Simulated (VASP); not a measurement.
Wanted: the native input for a VASP 6.6.1 run.

| Item | Value |
| --- | --- |
| Task | relaxation of cell and atoms |
| Functional | PBE |
| Potentials or basis | VASP PAW PBE potentials, release 64 (Ba_sv, Ag, F) |
| Cutoff | 600 eV |
| k mesh | 3 × 3 × 2 |
| Occupations | gaussian, width 0.15 eV |
| Spin | no spin polarisation |
| Dipole correction | no |
| Further INCAR settings | ALGO = Normal; EDIFF = 1e-07; IBRION = 2; EDIFFG = -0.08; NSW = 36; ISIF = 3 |

The structure of BaAgF3 lies in POSCAR:

```
BaAgF3
1.0
    4.4871044600      0.0000000000      0.0000000000
   -2.2435522300      3.8859464500      0.0000000000
    0.0000000000      0.0000000000      5.9970300900
Ba Ag F
1 1 3
Direct
    0.0000000000      0.0000000000      0.0000000000
    0.0000000000      0.0000000000      0.5000000000
    0.5000000000      0.0000000000      0.0000000000
    0.0000000000      0.5000000000      0.0000000000
    0.5000000000      0.5000000000      0.0000000000
```

The cell was generated, and may not be a known phase.

One way to write it, as run:

INCAR

```
PREC = Accurate ; ENCUT = 600
EDIFF = 1E-7 ; ISMEAR = 0
SIGMA = 0.15 ; LREAL = False
LASPH = True ; NELM = 120
ALGO = Normal ; ISIF = 3
LWAVE = False ; LCHARG = False
GGA = PE ; IBRION = 2
NSW = 36 ; EDIFFG = -0.08
GGA_COMPAT = False ; NELMIN = 4
```

KPOINTS

```
Automatic mesh
0
Gamma
  3 3 2
```

Potentials or basis: VASP PAW PBE potentials, release 64 (Ba_sv, Ag, F).

Command:

```bash
$ cat potpaw_PBE.64/Ba_sv/POTCAR potpaw_PBE.64/Ag/POTCAR potpaw_PBE.64/F/POTCAR > POTCAR
$ mpirun -np 1 vasp_std > vasp.out
```

It gave:

```json
{
  "Relaxed volume": "30.51 Å³/atom",
  "Relaxed cell": "a = 5.184 Å, b = 5.184 Å, c = 6.554 Å, α = 90.00°, β = 90.00°, γ = 120.00°",
  "Space group after relaxing (to 0.1 Å)": "P6/mmm (No. 191)",
  "Energy gained by relaxing": "603.3 meV/atom",
  "Ionic steps": "6",
  "Pressure after relaxing": "0.1 GPa",
  "Band gap on the k mesh": "zero (bands 21 and 22 overlap by 0.13 eV)"
}
```

Caveat: the k points lie up to 0.48 Å⁻¹ apart in the final cell; the volume moved by over 15 % at a fixed basis, so the end points are rough; semilocal functionals underestimate gaps, and a narrow one can read as zero; spin-orbit coupling is left out, which moves the levels of the heavy elements.

Run time: 4.2 min on 1 thread of Intel(R) Xeon(R) Processor (Emerald Rapids), with other jobs on the host, peak memory 0.26 GiB.
